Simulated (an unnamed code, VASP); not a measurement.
# Li2O in VASP and in the unnamed code

INCAR

```
PREC = Accurate
ENCUT = 750
EDIFF = 1E-6
ISMEAR = 0
SIGMA = 0.05
LREAL = F
LASPH = T
NELM = 120
ALGO = Normal
ISIF = 2
LWAVE = F
LCHARG = F
NBANDS = 13
GGA_COMPAT = F
```

Contents of KPOINTS:

```
Automatic mesh
0
Gamma
  10 10 10
```

The input POSCAR:

```
Li2O
1.0
    0.0000000000      2.2467441969      2.2467441969
    2.2467441969      0.0000000000      2.2467441969
    2.2467441969      2.2467441969      0.0000000000
Li O
2 1
Direct
    0.2187547874      0.2708301417      0.2291698583
    0.7187547874      0.7708301417      0.7291698583
    0.0271069161     -0.0180712774      0.0180712774
```

Input for the unnamed code:

```yaml
crystal:
  lattice:
    - [0.0, 2.2467441969, 2.2467441969]
    - [2.2467441969, 0.0, 2.2467441969]
    - [2.2467441969, 2.2467441969, 0.0]
  atoms:
    - { symbol: Li, position: [0.2187547874, 0.2708301417, 0.2291698583] }
    - { symbol: Li, position: [0.7187547874, 0.7708301417, 0.7291698583] }
    - { symbol: O, position: [0.0271069161, -0.0180712774, 0.0180712774] }
basis:
  ecutwfc: 520.0
kpoints:
  mp_grid: { grid: [10, 10, 10] }
hamiltonian:
  xc: lda
  pseudopotentials: { kind: paw }
scf:
  occupations: { method: gaussian, width: 0.05 }
output:
  forces: true
  stress: true
  eigenvalues: true
  write_density: true
  write_potential: true
  elf: true
  volumetric_format: npy
```

Change from the starting cell: mode 5 frozen in at -0.117 Å and mode 6 at -0.023 Å (largest displacements).

Alike in both runs: task single point; functional LDA; k mesh 10 × 10 × 10; occupations gaussian, width 0.05 eV; no spin polarisation.

|  | VASP | unnamed code |
| --- | --- | --- |
| version | VASP 6.6.1 | unnamed code |
| potentials or method | VASP PAW LDA potentials, release 64 (Li_sv, O) | scalar-relativistic, plane waves, PAW |
| plane-wave cutoff (eV) | 750 | 520 |
| valence electrons in the cell | 12 | 12 |

|  | VASP | unnamed code | unnamed code less VASP |
| --- | --- | --- | --- |
| gap on the k mesh at the Fermi level (eV) | 4.80 | 4.81 | +0.009 |
| least direct gap on the mesh (eV) | 5.74 | 5.73 | -0.006 |
| pressure (GPa) | 2.9 | 3.3 | +0.33 |
| traceless stress, the component that is largest in VASP (GPa) | -1.97 | -1.92 | +0.045 |
| rms of the force components (eV/Å) | 0.579 | 0.573 | -0.0064 |

LDA's correlation is that of Perdew and Zunger in VASP and of Perdew and Wang (1992) in the unnamed code. Atom by atom the forces differ by 0.006 eV/Å (rms over components).

Time and hardware:

|  | VASP | unnamed code |
| --- | --- | --- |
| wall time | not given | 17 s |
| run on | 1 core | 1 thread |
| processor | AMD EPYC 9R45 (Zen 5) | Arm Neoverse N1 |
| launch command | `mpirun -np 1 vasp_std > vasp.out` | `dft run input.yaml --threads 1 --pin off --max-ram 2048MiB --backend cpu --events-out ev --progress --plain --runs-dir out` |

Each time is that of a single run on a shared host, so it is rough. A run may also have computed things that aren't shown. The unnamed code was a development build. These times show the scale of the cost.
